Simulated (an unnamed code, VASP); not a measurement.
## C: VASP beside the unnamed code

INCAR

```
SYSTEM = C
PREC = Accurate
ENCUT = 910
EDIFF = 1E-6
ISMEAR = 0
SIGMA = 0.05
LREAL = .False.
LASPH = .True.
NELM = 120
ALGO = Normal
ISIF = 2
LWAVE = .False.
LCHARG = .False.
GGA = CA
NBANDS = 11
GGA_COMPAT = .False.
```

The input KPOINTS:

```
regular mesh
0
Gamma
  12 12 12
  0 0 0
```

File POSCAR:

```
C
1.0
    0.0000000000      1.8082624785      1.6028438610
    1.8082624785      0.0000000000      1.6028438610
    1.8082624785      1.8082624785      0.0000000000
C
2
Direct
    0.5000000000      0.5000000000      0.5000000000
    0.7500000000      0.7500000000      0.7500000000
```

Input for the unnamed code:

```yaml
crystal:
  lattice:
    - [0.0, 1.8082624785, 1.602843861]
    - [1.8082624785, 0.0, 1.602843861]
    - [1.8082624785, 1.8082624785, 0.0]
  atoms:
    - { symbol: C, position: [0.5, 0.5, 0.5] }
    - { symbol: C, position: [0.75, 0.75, 0.75] }
basis:
  ecutwfc: 520.0
kpoints:
  mp_grid: { grid: [12, 12, 12] }
hamiltonian:
  xc: lda
  pseudopotentials: { kind: paw, paw: { folder: soft_1 } }
scf:
  occupations: { method: gaussian, width: 0.05 }
output:
  forces: true
  stress: true
  eigenvalues: true
```

Alike in both runs: task single point; functional LDA; k mesh 12 × 12 × 12; occupations gaussian, width 0.05 eV; no spin polarisation.

```csv
,VASP,unnamed code
version,VASP 6.6.1,unnamed code
potentials or method,"VASP PAW LDA potentials, release 64 (C_h), cutoff 910 eV","scalar-relativistic, plane waves, PAW"
valence electrons in the cell,8,8
```

|  | VASP | unnamed code | unnamed code less VASP |
| --- | --- | --- | --- |
| gap on the k mesh at the Fermi level (eV) | 1.24 | 1.25 | +0.009 |
| least direct gap on the mesh (eV) | 3.79 | 3.79 | -0.003 |

LDA's correlation is that of Perdew and Zunger in VASP and of Perdew and Wang (1992) in the unnamed code.

Noted on VASP's run: the cutoff is short for stress, so the pressure is rough.

Run times:

|  | VASP | unnamed code |
| --- | --- | --- |
| wall time | not given | 1.1 s |
| run on | 1 core | 1 thread |
| processor | Intel Xeon Platinum 8488C (Sapphire Rapids) | Arm Neoverse V2 |
| launch command | `mpirun -np 1 vasp_std > vasp.out` | `dft run input.yaml --threads 1 --pin off --max-ram 2048MiB --backend cpu --events-out ev --progress --plain --runs-dir out` |

Each run was timed once on a shared host, so it is rough. A run may also have computed things that aren't shown. The unnamed code was a development build. These times show the scale of the cost.
